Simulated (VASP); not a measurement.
# Zr in VASP: relaxation of the atoms with PBE

Aim: the relaxation of the atoms of Zr with PBE.

Program: VASP 6.6.1. These are calculated values, not measurements. Logs are shortened: lines on timing, memory, paths and dates and some standing lists are left out, and cuts for length are marked.

## Step 1: The cell of the first run

The cell holds a slab with vacuum, 4 atoms: a = 3.233 Å, b = 5.169 Å, c = 17.733 Å, α = 90.00°, β = 90.00°, γ = 90.00°.

## Step 2: Relaxation of the atoms, PBE

The input, INCAR:

```
SYSTEM = Zr
  ALGO = Fast
  DIPOL = 0.5 0.5 0.500
  EDIFF = 1E-6
  EDIFFG = -0.03
  ENCUT = 520
  GGA = PE
  IBRION = 2
  IDIPOL = 3
  ISIF = 2
  ISMEAR = 0
  LASPH = .True.
  LCHARG = .False.
  LDIPOL = .True.
  LREAL = .False.
  LWAVE = .False.
  NELM = 80
  NSW = 70
  PREC = Accurate
  SIGMA = 0.1
```

The input, KPOINTS:

```
k-points
0
Gamma
  9 6 1
  0 0 0
```

The input, POSCAR:

```
Zr
1.0
    3.2327898595      0.0000000000      0.0000000000
    0.0000000000      5.1691196956      0.0000000000
    0.0000000000      0.0000000000     17.7329041912
Zr
4
Selective dynamics
Direct
    0.0000000000      0.7500000000      0.3947463949  F F F
    0.5000000000      0.2500000000      0.4473731974  F F F
    0.5000000000      0.7500000000      0.5526268026  T T T
    0.0000000000      0.2500000000      0.6052536051  T T T
```

Potentials or basis: VASP PAW PBE potentials, release 64 (Zr_sv).

Run with:

```sh
$ cat potpaw_PBE.64/Zr_sv/POTCAR > POTCAR
$ mpirun -np 1 vasp_std > vasp.out
```

OUTCAR:

```text
SYSTEM = Zr
   EDIFF = 1E-6
   EDIFFG = -0.03
   ENCUT = 520
   GGA = PE
   IBRION = 2
   ISIF = 2
   ISMEAR = 0
   LASPH = .True.
   LREAL = .False.
   NELM = 80
   NSW = 70
   PREC = Accurate

 ion  position               nearest neighbor table
   1  0.000  0.750  0.395-   2 3.19   2 3.19   2 3.19   2 3.19   3 3.23   3 3.23
   2  0.500  0.250  0.447-   1 3.19   1 3.19   1 3.19   1 3.19   3 3.19   3 3.19   4 3.23   4 3.23

   3  0.500  0.750  0.553-   4 3.19   4 3.19   4 3.19   4 3.19   2 3.19   2 3.19   1 3.23   1 3.23

   4  0.000  0.250  0.605-   3 3.19   3 3.19   3 3.19   3 3.19   2 3.23   2 3.23

  LATTYP: Found a simple orthorhombic cell.
 ALAT       =     3.2327898595
 B/A-ratio  =     1.5989655747
 C/A-ratio  =     5.4853253573

  Lattice vectors:

 A1 = (   3.2327898595,   0.0000000000,   0.0000000000)
 A2 = (   0.0000000000,   5.1691196956,   0.0000000000)
 A3 = (   0.0000000000,   0.0000000000,  17.7329041912)

Analysis of symmetry for initial positions (statically):
=====================================================================
 Subroutine PRICEL returns:
 Original cell was already a primitive cell.

 Routine SETGRP: Setting up the symmetry group for a
 simple orthorhombic supercell.

 Subroutine GETGRP returns: Found  8 space group operations
 (whereof  4 operations were pure point group operations)
 out of a pool of  8 trial point group operations.

The static configuration has the point symmetry C_2h.
 The point group associated with its full space group is D_2h.

Analysis of symmetry for dynamics (positions and initial velocities):
=====================================================================
 Subroutine PRICEL returns:
 Original cell was already a primitive cell.

 Routine SETGRP: Setting up the symmetry group for a
 simple orthorhombic supercell.

 Subroutine GETGRP returns: Found  8 space group operations
 (whereof  4 operations were pure point group operations)
 out of a pool of  8 trial point group operations.

The dynamic configuration has the point symmetry C_2h.
 The point group associated with its full space group is D_2h.

Analysis of constrained symmetry for selective dynamics:
=====================================================================
 Subroutine PRICEL returns:
 Original cell was already a primitive cell.

 Routine SETGRP: Setting up the symmetry group for a
 simple orthorhombic supercell.

 Subroutine GETGRP returns: Found  4 space group operations
 (whereof  2 operations were pure point group operations)
 out of a pool of  8 trial point group operations.

The constrained configuration has the point symmetry C_1h.
 The point group associated with its full space group is C_2v.

 Subroutine INISYM returns: Found  4 space group operations
 (whereof  2 operations are pure point group operations),
 and found     1 'primitive' translations

----------------------------------------------------------------------------------------

                                     Primitive cell

  volume of cell :     296.3288

  direct lattice vectors                    reciprocal lattice vectors
     3.232789859  0.000000000  0.000000000     0.309330344  0.000000000  0.000000000
     0.000000000  5.169119696  0.000000000     0.000000000  0.193456538  0.000000000
     0.000000000  0.000000000 17.732904191     0.000000000  0.000000000  0.056392342

  length of vectors
     3.232789859  5.169119696 17.732904191     0.309330344  0.193456538  0.056392342

  position of ions in fractional coordinates (direct lattice)
     0.000000000  0.750000000  0.394746395
     0.500000000  0.250000000  0.447373197
     0.500000000  0.750000000  0.552626803
     0.000000000  0.250000000  0.605253605
[... 25 lines left out ...]

  Shift w.r.t. Gamma in fractional coordinates (k-lattice)
     0.000000000  0.000000000  0.000000000

 Subroutine IBZKPT returns following result:
 ===========================================

 Found     20 irreducible k-points:

 Following reciprocal coordinates:
            Coordinates               Weight
  0.000000  0.000000  0.000000      1.000000
  0.111111  0.000000  0.000000      2.000000
  0.222222  0.000000  0.000000      2.000000
  0.333333  0.000000  0.000000      2.000000
  0.444444  0.000000  0.000000      2.000000
  0.000000  0.166667  0.000000      2.000000
[... 12 lines left out ...]
  0.333333  0.500000  0.000000      2.000000
  0.444444  0.500000  0.000000      2.000000
   k-points           NKPTS =     20   k-points in BZ     NKDIM =     20   number of bands    NBANDS=     28
   number of dos      NEDOS =    301   number of ions     NIONS =      4
   total plane-waves  NPLWV = 134400
   dimension x,y,z NGX =    24 NGY =   40 NGZ =  140
   dimension x,y,z NGXF=    48 NGYF=   80 NGZF=  280
   ions per type =               4
   NGX,Y,Z   is equivalent  to a cutoff of  12.34, 12.86, 13.12 a.u.
   NGXF,Y,Z  is equivalent  to a cutoff of  24.68, 25.73, 26.25 a.u.
 SYSTEM =  Zr
   PREC   = accura    normal or accurate (medium, high low for compatibility)
   ISTART =      0    job   : 0-new  1-cont  2-samecut
   ICHARG =      2    charge: 1-file 2-atom 10-const
   ISPIN  =      1    spin polarized calculation?
   LNONCOLLINEAR =      F non collinear calculations
   LSORBIT =      F    spin-orbit coupling
   LASPH  =      T    aspherical Exc in radial PAW
   ENCUT  =  520.0 eV  38.22 Ry    6.18 a.u.   6.01  9.61 32.97*2*pi/ulx,y,z
   NELM   =     80;   NELMIN=  2; NELMDL= -5     # of ELM steps
   EDIFF  = 0.1E-05   stopping-criterion for ELM
   LREAL  =      F    real-space projection
   EDIFFG = -.3E-01   stopping-criterion for IOM
   NSW    =     70    number of steps for IOM
   IBRION =      2    ionic relax: 0-MD 1-quasi-New 2-CG
   NFREE  =      1    steps in history (QN), initial steepest desc. (CG)
   ISIF   =      2    stress and relaxation
   ISYM   =      2    0-nonsym 1-usesym 2-fastsym
   POTIM  = 0.5000    time-step for ionic-motion
   TEBEG  =    0.0;   TEEND  =   0.0 temperature during run
   PSTRESS=    0.0 pullay stress
   NELECT =      48.0000    total number of electrons
   NUPDOWN=      -1.0000    fix difference up-down
   EMIN   =  10.00;   EMAX   =-10.00  energy-range for DOS
   EFERMI =   0.00;   METHOD = LEGACY
   ISMEAR =     0;   SIGMA  =   0.10  broadening in eV -4-tet -1-fermi 0-gaus
   EFERMI_NEDOS =   21; number of points for ismear=-14 and -15
   IALGO  =     68    algorithm
   IMIX   =      4    mixing-type and parameters
     AMIX     =   0.40;   BMIX     =  1.00
     AMIX_MAG =   1.60;   BMIX_MAG =  1.00
  volume/ion in A,a.u.               =      74.08       499.93
  Fermi-wavevector in a.u.,A,eV,Ry     =   0.892409  1.686408 10.835595  0.796394
  Thomas-Fermi vector in A             =   2.014354
   LORBIT       =      0    0 simple, 1 ext, 2 COOP (PROOUT), +10 PAW based schemes
   GGA     = PE    functional components
   LHFCALC =     F    Hartree Fock is set to
   AEXX    =    0.0000 exact exchange contribution
   IVDW    =     0    specifies the selected vdW correction
   LEPSILON=     F    determine dielectric tensor
   LRPA    =     F    only Hartree local field effects (RPA)
 conjugate gradient relaxation of ions
 non-spin polarized calculation
 RMM-DIIS sequential band-by-band and
 Gauss-broadening in eV      SIGMA  =   0.10
  energy-cutoff  :      520.00
  volume of cell :      296.33
 maximum number of plane-waves:      8020
   NGX = 13   NGY = 19   NGZ = 65

--------------------------------------- Ionic step        1  -------------------------------------------

 number of electron      47.9999999 magnetization

 Free energy of the ion-electron system (eV)
  ---------------------------------------------------
  ext. energy  EPLUGINS =         0.00000000
  ---------------------------------------------------
  free energy    TOTEN  =       -30.48378476 eV

  energy without entropy =      -30.45545470  energy(sigma->0) =      -30.46961973

------------------------ aborting loop EDIFF was not reached (unconverged)  ----------------------------

  FORCE on cell =-STRESS in cart. coord.  units (eV):
  Direction    XX          YY          ZZ          XY          YZ          ZX
  --------------------------------------------------------------------------------------
  -------------------------------------------------------------------------------------
  Total       -6.2064172     -4.1329429     -2.5278116      0.0000000      0.0000000      0.0000000
  in kB      -33.5565740    -22.3458077    -13.6672569      0.0000000      0.0000000      0.0000000
  external PRESSURE =     -23.1898796 kB  Pullay stress =       0.0000000 kB
[... 95 lines left out ...]
  FREE ENERGIE OF THE ION-ELECTRON SYSTEM (eV)
  ---------------------------------------------------
  free  energy   TOTEN  =       -30.5419171153 eV

  energy  without entropy=      -30.5111119514  energy(sigma->0) =      -30.52651453

 vacuum level on the upper side and lower side of the slab       (xc-potential included)         0.012        -0.379

 dipolmoment           0.000000      0.000000     -0.034947 electrons x Angstroem

[... ionic steps 4 to 7 ...]

--------------------------------------- Ionic step        8  -------------------------------------------

 number of electron      47.9999999 magnetization

------------------------ aborting loop because EDIFF is reached ----------------------------------------
[... 71 lines left out ...]
--------------------------------------- Ionic step       10  -------------------------------------------

 number of electron      47.9999999 magnetization

 dipolmoment           0.000000      0.000000      0.008763 electrons x Angstroem

 Free energy of the ion-electron system (eV)
  ---------------------------------------------------
  ext. energy  EPLUGINS =         0.00000000
  ---------------------------------------------------
  free energy    TOTEN  =       -30.59520733 eV

  energy without entropy =      -30.56296712  energy(sigma->0) =      -30.57908723

 E-fermi :   0.3987     XC(G=0):  -4.6007

 val. band max:        0.3458947401   @ k =   0.0000   0.0000   0.0000
 cond. band min:       0.4261662931   @ k =   0.1111   0.1667   0.0000
 fundamental gap:      0.0802715530
 Fermi energy:         0.3986632778

 k-point     1 :       0.0000    0.0000    0.0000
  band No.  band energies     occupation
      1     -48.7784      2.00000
      2     -48.7044      2.00000
      3     -48.2759      2.00000
      4     -48.2069      2.00000
      5     -27.0461      2.00000
      6     -27.0434      2.00000
[... 609 lines left out ...]
     27       1.4930      0.00000
     28       1.5331      0.00000

------------------------ aborting loop because EDIFF is reached ----------------------------------------

 vacuum level on the upper side and lower side of the slab       (xc-potential included)        -0.185        -0.230

  FORCE on cell =-STRESS in cart. coord.  units (eV):
  Direction    XX          YY          ZZ          XY          YZ          ZX
  --------------------------------------------------------------------------------------
  -------------------------------------------------------------------------------------
  Total       -4.1127167      0.1785421     -0.2101492      0.0000000      0.0000000      0.0000000
  in kB      -22.2364496      0.9653335     -1.1362252      0.0000000      0.0000000      0.0000000
  external PRESSURE =      -7.4691138 kB  Pullay stress =       0.0000000 kB
[... 19 lines left out ...]
  FREE ENERGIE OF THE ION-ELECTRON SYSTEM (eV)
  ---------------------------------------------------
  free  energy   TOTEN  =       -30.5952073338 eV

  energy  without entropy=      -30.5629671242  energy(sigma->0) =      -30.57908723

 reached required accuracy - stopping structural energy minimisation

 vacuum level on the upper side and lower side of the slab         3.977         3.925
```

Run time: 52 min. Hardware: 1 thread of Oxide Virtual Turin-like, shared host; peak memory 0.42 GiB.

What came out:

```yaml
Free_energy: -30.5952 eV
Energy_gained_by_relaxing: 27.9 meV/atom
Ionic_steps: 10
Band_gap_on_the_k_mesh: zero (bands 24 and 25 overlap by 0.48 eV)
```

Step by step:
```
step  energy change (eV)  largest force on free atoms (eV/Å)  pressure (GPa)
   1              0.0000                              0.5827           -2.32
   2             -0.0177                              0.5220           -2.20
   3             -0.0581                              0.3122           -1.84
   4             -0.0811                              0.3796           -1.05
   5             -0.0840                              0.3613           -1.29
   6             -0.0981                              0.2629           -1.09
   7             -0.1095                              0.1199           -0.57
   8             -0.1101                              0.1092           -0.68
   9             -0.1101                              0.1102           -0.67
  10             -0.1114                              0.0210           -0.75
```

Final structure:
```cif
data_structure
_symmetry_space_group_name_H-M 'P 1'
_symmetry_Int_Tables_number 1
_cell_length_a 3.2328
_cell_length_b 5.1691
_cell_length_c 17.7329
_cell_angle_alpha 90.000
_cell_angle_beta 90.000
_cell_angle_gamma 90.000
_cell_volume 296.33
loop_
_atom_site_label
_atom_site_type_symbol
_atom_site_fract_x
_atom_site_fract_y
_atom_site_fract_z
_atom_site_occupancy
Zr1 Zr 0.00000 0.75000 0.39475 1
Zr2 Zr 0.50000 0.25000 0.44737 1
Zr3 Zr 0.50000 0.75000 0.54102 1
Zr4 Zr 0.00000 0.25000 0.59057 1
```

Levels at points of the mesh, in eV from the Fermi level:
```tsv
k point	band 22	band 23	band 24	band 25	band 26	band 27
(0.00, 0.00, 0.00)	-0.32	-0.05	0.32	0.62	0.62	0.82
(0.00, 0.50, 0.00)	-0.87	-0.45	-0.43	0.35	0.35	0.71
```

The gap in the log of VASP goes by the Fermi energy; the results here count the filled bands.